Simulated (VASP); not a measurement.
Li: single point with LDA

The system is Li.

```
CELL_PARAMETERS angstrom
1.54009 0.88917 7.53737
-1.54009 0.88917 7.53737
0.00000 -1.77835 7.53737
ATOMIC_POSITIONS crystal
Li 0.00000 0.00000 0.00000
Li 0.22200 0.22200 0.22200
Li 0.77800 0.77800 0.77800
```

| Quantity | Value |
| --- | --- |
| Program | VASP 6.6.1 |
| Task | single point |
| Functional | LDA |
| Potentials or basis | VASP PAW LDA potentials, release 64 (Li_sv) |
| Cutoff | 520 eV |
| k mesh | 12 × 12 × 12 |
| Occupations | fermi-dirac, width 0.08 eV |
| Spin | no spin polarisation |
| Dipole correction | no |
| Further INCAR settings | ALGO = Normal; EDIFF = 1e-06; NBANDS = 12 |

| Property | Result |
| --- | --- |
| Largest force | 0.009 eV/Å |
| Band gap on the k mesh | zero (an odd number of electrons rules out a gap without spin polarisation) |

Forces in eV/Å, atoms in the order of the input:
```
Li   0.000  0.000  0.000
Li   0.000  0.000  0.009
Li   0.000  0.000 -0.009
```

Levels at points of the mesh, in eV from the Fermi level:
```csv
k point,band 3,band 4,band 5,band 6,band 7,band 8
"(0.00, 0.00, 0.00)",-45.63,-3.46,-1.54,-1.54,5.61,5.64
"(0.50, 0.00, 0.00)",-45.62,-0.05,0.83,1.03,3.73,3.82
"(0.50, 0.50, 0.00)",-45.62,0.25,0.33,1.16,3.22,4.36
"(0.50, 0.50, 0.50)",-45.63,-2.97,-2.97,0.00,2.93,10.31
```

Run time: 13 min on 1 thread of Intel Xeon 8259CL, on a shared host, peak memory 0.39 GiB.
